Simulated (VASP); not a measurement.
# BN (P6_3mc) in VASP: single point with r2SCAN

Aim: the single point of BN with r2SCAN.

Program: VASP 6.6.1. These are calculated values, not measurements. Logs are shortened: lines on timing, memory, paths and dates and some standing lists are left out, and cuts for length are marked.

### Step 1. The cell of the first run

Symmetry: P6_3mc, No. 186, hexagonal system. Conventional cell: a = 2.554 Å, b = 2.554 Å, c = 4.224 Å, α = 90.00°, β = 90.00°, γ = 120.00°. B (site symmetry 3m) has 4 N at 1.57 to 1.58 Å within 2.1 Å. Within 2.1 Å of N (site symmetry 3m) lie 4 B at 1.57 to 1.58 Å.

### Step 2. Single point, r2SCAN

Input file POSCAR:

```
BN
1.0
    2.5540637809      0.0000000000      0.0000000000
   -1.2770318905      2.2118841172      0.0000000000
    0.0000000000      0.0000000000      4.2238995721
B N
2 2
Direct
    0.3333333333      0.6666666667      0.0011853525
    0.6666666667      0.3333333333      0.5011853525
    0.3333333333      0.6666666667      0.3758146475
    0.6666666667      0.3333333333      0.8758146475
```

Input file INCAR.step1:

```
PREC     = Accurate       # precision mode
ENCUT    = 660            # plane-wave cutoff, eV
ISMEAR   = 0              # smearing method
SIGMA    = 0.02           # smearing width, eV
LREAL    = False          # projectors in reciprocal space
LASPH    = True           # aspherical terms in the spheres
NELM     = 120            # most SCF steps
NBANDS   = 16             # bands
GGA      = PE             # functional
ALGO     = Normal         # electronic algorithm
EDIFF    = 1E-5           # SCF threshold, eV
LWAVE    = True           # write WAVECAR
LCHARG   = False          # write CHGCAR
GGA_COMPAT= False
```

Input file INCAR.step2:

```
PREC     = Accurate       # precision mode
ENCUT    = 660            # plane-wave cutoff, eV
EDIFF    = 1E-6           # SCF threshold, eV
ISMEAR   = 0              # smearing method
SIGMA    = 0.02           # smearing width, eV
LREAL    = False          # projectors in reciprocal space
LASPH    = True           # aspherical terms in the spheres
NELM     = 120            # most SCF steps
ALGO     = Normal         # electronic algorithm
ISIF     = 2              # what is computed and relaxed
LWAVE    = False          # write WAVECAR
LCHARG   = False          # write CHGCAR
METAGGA  = R2SCAN         # meta-GGA
LMIXTAU  = True         
NBANDS   = 16             # bands
ISTART   = 1            
GGA_COMPAT= False
```

Input file KPOINTS:

```
Automatic mesh
0
Gamma
  12 12 6
```

Potentials or basis: VASP PAW PBE potentials, release 64 (B, N).

On the command line:

```console
cat potpaw_PBE.64/B/POTCAR potpaw_PBE.64/N/POTCAR > POTCAR
cp INCAR.step1 INCAR
mpirun -np 1 vasp_std > vasp.out
cp INCAR.step2 INCAR
mpirun -np 1 vasp_std > vasp.out
```

OUTCAR:

```text
PREC = Accurate
   ENCUT = 660
   EDIFF = 1E-6
   ISMEAR = 0
   LREAL = False
   LASPH = True
   NELM = 120
   ISIF = 2
   METAGGA = R2SCAN
   ISTART = 1

 ion  position               nearest neighbor table
   1  0.333  0.667  0.001-   4 1.57   4 1.57   4 1.57   3 1.58
   2  0.667  0.333  0.501-   3 1.57   3 1.57   3 1.57   4 1.58
   3  0.333  0.667  0.376-   2 1.57   2 1.57   2 1.57   1 1.58
   4  0.667  0.333  0.876-   1 1.57   1 1.57   1 1.57   2 1.58

  LATTYP: Found a hexagonal cell.
 ALAT       =     2.5540637809
 C/A-ratio  =     1.6537956506

  Lattice vectors:

 A1 = (   2.5540637809,   0.0000000000,   0.0000000000)
 A2 = (  -1.2770318905,   2.2118841172,   0.0000000000)
 A3 = (   0.0000000000,   0.0000000000,   4.2238995721)

Analysis of symmetry for initial positions (statically):
=====================================================================
 Subroutine PRICEL returns:
 Original cell was already a primitive cell.

 Routine SETGRP: Setting up the symmetry group for a
 hexagonal supercell.

 Subroutine GETGRP returns: Found 12 space group operations
 (whereof  6 operations were pure point group operations)
 out of a pool of 24 trial point group operations.

The static configuration has the point symmetry C_3v.
 The point group associated with its full space group is C_6v.

Analysis of symmetry for dynamics (positions and initial velocities):
=====================================================================
 Subroutine PRICEL returns:
 Original cell was already a primitive cell.

 Routine SETGRP: Setting up the symmetry group for a
 hexagonal supercell.

 Subroutine GETGRP returns: Found 12 space group operations
 (whereof  6 operations were pure point group operations)
 out of a pool of 24 trial point group operations.

The dynamic configuration has the point symmetry C_3v.
 The point group associated with its full space group is C_6v.

 Subroutine INISYM returns: Found 12 space group operations
 (whereof  6 operations are pure point group operations),
 and found     1 'primitive' translations

----------------------------------------------------------------------------------------

                                     Primitive cell

  volume of cell :      23.8620

  direct lattice vectors                    reciprocal lattice vectors
     2.554063781  0.000000000  0.000000000     0.391532900  0.226051625  0.000000000
    -1.277031890  2.211884117  0.000000000     0.000000000  0.452103251  0.000000000
     0.000000000  0.000000000  4.223899572     0.000000000  0.000000000  0.236748053

  length of vectors
     2.554063781  2.554063781  4.223899572     0.452103251  0.452103251  0.236748053

  position of ions in fractional coordinates (direct lattice)
     0.333333333  0.666666667  0.001185353
     0.666666667  0.333333333  0.501185353
     0.333333333  0.666666667  0.375814648
     0.666666667  0.333333333  0.875814648

  ion indices of the primitive-cell ions
   primitive index   ion index
                 1           1
                 2           2
                 3           3
                 4           4

----------------------------------------------------------------------------------------

 KPOINTS: Automatic mesh

Automatic generation of k-mesh.
 Grid dimensions read from file:
 generate k-points for:   12   12    6

 Generating k-lattice:

  Cartesian coordinates                     Fractional coordinates (reciprocal lattice)
     0.032627742  0.018837635  0.000000000     0.083333333  0.000000000  0.000000000
     0.000000000  0.037675271  0.000000000     0.000000000  0.083333333  0.000000000
     0.000000000  0.000000000  0.039458009     0.000000000  0.000000000  0.166666667

  Length of vectors
     0.037675271  0.037675271  0.039458009

  Shift w.r.t. Gamma in fractional coordinates (k-lattice)
     0.000000000  0.000000000  0.000000000

 Subroutine IBZKPT returns following result:
 ===========================================

 Found     76 irreducible k-points:

 Following reciprocal coordinates:
            Coordinates               Weight
  0.000000  0.000000  0.000000      1.000000
  0.083333 -0.000000  0.000000      6.000000
  0.166667 -0.000000  0.000000      6.000000
  0.250000 -0.000000  0.000000      6.000000
  0.333333  0.000000  0.000000      6.000000
  0.416667 -0.000000  0.000000      6.000000
[... 16 lines left out ...]
  0.250000 -0.000000  0.166667     12.000000
  0.333333  0.000000  0.166667     12.000000
 [... further k-points ...]
   k-points           NKPTS =     76   k-points in BZ     NKDIM =     76   number of bands    NBANDS=     16
   number of dos      NEDOS =    301   number of ions     NIONS =      4
   total plane-waves  NPLWV =  20736
   dimension x,y,z NGX =    24 NGY =   24 NGZ =   36
   dimension x,y,z NGXF=    48 NGYF=   48 NGZF=   72
   ions per type =               2   2
   NGX,Y,Z   is equivalent  to a cutoff of  15.62, 15.62, 14.17 a.u.
   NGXF,Y,Z  is equivalent  to a cutoff of  31.24, 31.24, 28.34 a.u.
 SYSTEM =  unknown system
   PREC   = accura    normal or accurate (medium, high low for compatibility)
   ISTART =      1    job   : 0-new  1-cont  2-samecut
   ICHARG =      0    charge: 1-file 2-atom 10-const
   ISPIN  =      1    spin polarized calculation?
   LNONCOLLINEAR =      F non collinear calculations
   LSORBIT =      F    spin-orbit coupling
   LASPH  =      T    aspherical Exc in radial PAW
   ENCUT  =  660.0 eV  48.51 Ry    6.96 a.u.   5.35  5.35  8.85*2*pi/ulx,y,z
   NELM   =    120;   NELMIN=  2; NELMDL=  0     # of ELM steps
   EDIFF  = 0.1E-05   stopping-criterion for ELM
   LREAL  =      F    real-space projection
   EDIFFG = 0.1E-04   stopping-criterion for IOM
   NSW    =      0    number of steps for IOM
   IBRION =     -1    ionic relax: 0-MD 1-quasi-New 2-CG
   NFREE  =      0    steps in history (QN), initial steepest desc. (CG)
   ISIF   =      2    stress and relaxation
   ISYM   =      2    0-nonsym 1-usesym 2-fastsym
   POTIM  = 0.5000    time-step for ionic-motion
   TEBEG  =    0.0;   TEEND  =   0.0 temperature during run
   PSTRESS=    0.0 pullay stress
   NELECT =      16.0000    total number of electrons
   NUPDOWN=      -1.0000    fix difference up-down
   EMIN   =  10.00;   EMAX   =-10.00  energy-range for DOS
   EFERMI =   0.00;   METHOD = LEGACY
   ISMEAR =     0;   SIGMA  =   0.02  broadening in eV -4-tet -1-fermi 0-gaus
   EFERMI_NEDOS =   21; number of points for ismear=-14 and -15
   IALGO  =     38    algorithm
   IMIX   =      4    mixing-type and parameters
     AMIX     =   0.40;   BMIX     =  1.00
     AMIX_MAG =   1.60;   BMIX_MAG =  1.00
  volume/ion in A,a.u.               =       5.97        40.26
  Fermi-wavevector in a.u.,A,eV,Ry     =   1.432888  2.707766 27.935049  2.053168
  Thomas-Fermi vector in A             =   2.552466
   LORBIT       =      0    0 simple, 1 ext, 2 COOP (PROOUT), +10 PAW based schemes
   METAGGA = R2SCAN    functional components
   LHFCALC =     F    Hartree Fock is set to
   AEXX    =    0.0000 exact exchange contribution
   IVDW    =     0    specifies the selected vdW correction
   LEPSILON=     F    determine dielectric tensor
   LRPA    =     F    only Hartree local field effects (RPA)
 non-spin polarized calculation
 Gauss-broadening in eV      SIGMA  =   0.02
  energy-cutoff  :      660.00
  volume of cell :       23.86
 maximum number of plane-waves:       942
 NGX is ok and might be reduce to    24

 number of electron      16.0000001 magnetization

 Free energy of the ion-electron system (eV)
  ---------------------------------------------------
  ext. energy  EPLUGINS =         0.00000000
  ---------------------------------------------------
  free energy    TOTEN  =       -38.27101992 eV

  energy without entropy =      -38.27101992  energy(sigma->0) =      -38.27101992

 E-fermi :   7.4424     XC(G=0): -13.5829

 val. band max:        7.2782616168   @ k =   0.0000   0.0000   0.0000
 cond. band min:      13.0156075440   @ k =   0.3333   0.3333   0.0000
 fundamental gap:      5.7373459273
 Fermi energy:         7.4423662557

 k-point     1 :       0.0000    0.0000    0.0000
  band No.  band energies     occupation
      1     -14.0744      2.00000
      2      -9.8893      2.00000
      3      -3.9368      2.00000
      4       5.0933      2.00000
      5       5.0933      2.00000
      6       7.0141      2.00000
[... 8 lines left out ...]
     15      19.9540      0.00000
     16      24.5648      0.00000

 k-point     2 :       0.0833   -0.0000    0.0000
  band No.  band energies     occupation
      1     -13.9192      2.00000
      2      -9.7711      2.00000
      3      -3.7826      2.00000
      4       4.3737      2.00000
      5       4.8031      2.00000
      6       6.6758      2.00000
[... 8 lines left out ...]
     15      20.4204      0.00000
     16      24.2988      0.00000

 k-point     3 :       0.1667   -0.0000    0.0000
  band No.  band energies     occupation
      1     -13.4591      2.00000
      2      -9.4336      2.00000
      3      -3.3259      2.00000
      4       2.6481      2.00000
      5       4.1208      2.00000
      6       5.1957      2.00000
[... 8 lines left out ...]
     15      21.6378      0.00000
     16      23.5283      0.00000

 k-point     4 :       0.2500   -0.0000    0.0000
  band No.  band energies     occupation
      1     -12.7134      2.00000
      2      -8.9429      2.00000
      3      -2.5891      2.00000
      4       0.6125      2.00000
      5       3.3504      2.00000
      6       3.3551      2.00000
[... 8 lines left out ...]
     15      23.2203      0.00000
     16      23.6382      0.00000
[... 324 lines left out ...]
 k-point    22 :       0.1667   -0.0000    0.1667
  band No.  band energies     occupation
      1     -13.2917      2.00000
      2      -9.9460      2.00000
      3      -2.5400      2.00000
      4       2.7993      2.00000
      5       4.2567      2.00000
      6       4.7381      2.00000
[... 8 lines left out ...]
     15      21.3047      0.00000
     16      23.5294      0.00000

 k-point    23 :       0.2500   -0.0000    0.1667
  band No.  band energies     occupation
      1     -12.5515      2.00000
      2      -9.3971      2.00000
      3      -1.9568      2.00000
      4       0.8447      2.00000
      5       2.9039      2.00000
      6       3.4986      2.00000
[... 8 lines left out ...]
     15      22.8631      0.00000
     16      23.7271      0.00000

 k-point    24 :       0.3333    0.0000    0.1667
  band No.  band energies     occupation
      1     -11.5780      2.00000
      2      -8.8141      2.00000
      3      -1.8180      2.00000
      4      -0.3100      2.00000
      5       1.0627      2.00000
      6       2.8580      2.00000
[... 8 lines left out ...]
     15      24.3486      0.00000
     16      24.5941      0.00000

 [... further k-points ...]
[... 5 lines left out ...]
  --------------------------------------------------------------------------------------
  -------------------------------------------------------------------------------------
  Total       -0.5061579     -0.5061579     -0.4936483      0.0000000     -0.0000000     -0.0000000
  in kB      -33.9851267    -33.9851267    -33.1451910      0.0000000     -0.0000000     -0.0000000
  external PRESSURE =     -33.7051481 kB  Pullay stress =       0.0000000 kB

 VOLUME and BASIS-vectors are now :
 -----------------------------------------------------------------------------
  energy-cutoff  :      660.00
  volume of cell :       23.86
      direct lattice vectors                 reciprocal lattice vectors
     2.554063781  0.000000000  0.000000000     0.391532900  0.226051625  0.000000000
    -1.277031890  2.211884117  0.000000000     0.000000000  0.452103251  0.000000000
     0.000000000  0.000000000  4.223899572     0.000000000  0.000000000  0.236748053

 POSITION                                       TOTAL-FORCE (eV/Angst)
 -----------------------------------------------------------------------------------
     -0.00000      1.47459      0.00501        -0.000000      0.000000     -0.002871
      1.27703      0.73729      2.11696         0.000000     -0.000000     -0.002871
     -0.00000      1.47459      1.58740         0.000000      0.000000      0.002871
      1.27703      0.73729      3.69935        -0.000000     -0.000000      0.002871
 -----------------------------------------------------------------------------------
    total drift:                               -0.000000      0.000000      0.000300

  FREE ENERGIE OF THE ION-ELECTRON SYSTEM (eV)
  ---------------------------------------------------
  free  energy   TOTEN  =       -38.2710199157 eV

  energy  without entropy=      -38.2710199157  energy(sigma->0) =      -38.27101992
```

It took 2.8 min on 1 thread of Intel Xeon 8481C, shared host; peak memory 0.17 GiB.

Results:

```
Free energy            : -38.2710 eV
Pressure               : -3.4 GPa
Band gap on the k mesh : 5.74 eV (least direct gap 8.92 eV)
```

Forces in eV/Å, atoms in the order of the input:
```
B    0.000  0.000 -0.003
B    0.000  0.000 -0.003
N    0.000  0.000  0.003
N    0.000  0.000  0.003
```

Stress tensor (GPa, compression positive):
```
-3.40  0.00  0.00
 0.00 -3.40  0.00
 0.00  0.00 -3.31
```

Caveat: the cell stands under tension; the PAW data sets were made with another functional, which shifts forces and pressure a little. A k mesh can miss the band edges.
